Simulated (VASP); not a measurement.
Runs of VASP 6.6.1 on Ca2Sc. The structure is that of space group Fm-3m (No. 225), or close to it. The cells are those of the table. 

| task | cell | k mesh | cutoff (eV) | gap on the mesh (eV) | pressure (GPa) | relaxed volume (Å³/atom) |
| --- | --- | --- | --- | --- | --- | --- |
| relaxation of cell and atoms | relaxed from a = 5.665 Å, angles 60.0°, 3 atoms | 10 × 10 × 10 | 600 | none | 0.0 | (a) |
| single point | a = 5.665 Å, angles 60.0°, 3 atoms | 4 × 4 × 4 | 520 | none | 0.3 | - |
| relaxation of cell and atoms | relaxed from a = 4.715 Å, angles 60.0°, 3 atoms | 4 × 4 × 4 | 600 | none | 0.0 | 43.54 |
| single point | a = 5.698 Å, angles 60.0°, 3 atoms | 10 × 10 × 10 | 520 | none | 0.0 | - |

Alike in all rows: level PBE; potentials or basis VASP PAW PBE potentials, release 64 (Ca_sv, Sc_sv); no spin polarisation; smearing gaussian 0.1 eV.

Q: Estimate the missing entries.

A: (a) 43.63.

Caveats: some runs use coarse meshes; the volume moved by over 15 % at a fixed basis, so the end points are rough (at least some runs).

A gap of «none» marks levels without a gap at the run's occupations.

Wall times with 3 atoms in the input: PBE single point (2 runs), 62 s to 8.8 min each; PBE cell relaxation (2 runs), 8 to 55 min each. They ran on one MPI rank of Intel Xeon Platinum 8259CL (Skylake/Cascade Lake). Launch command: `mpirun -np 1 vasp_std > vasp.out`. Each time covers all that its run computed. The hosts were shared with other jobs.
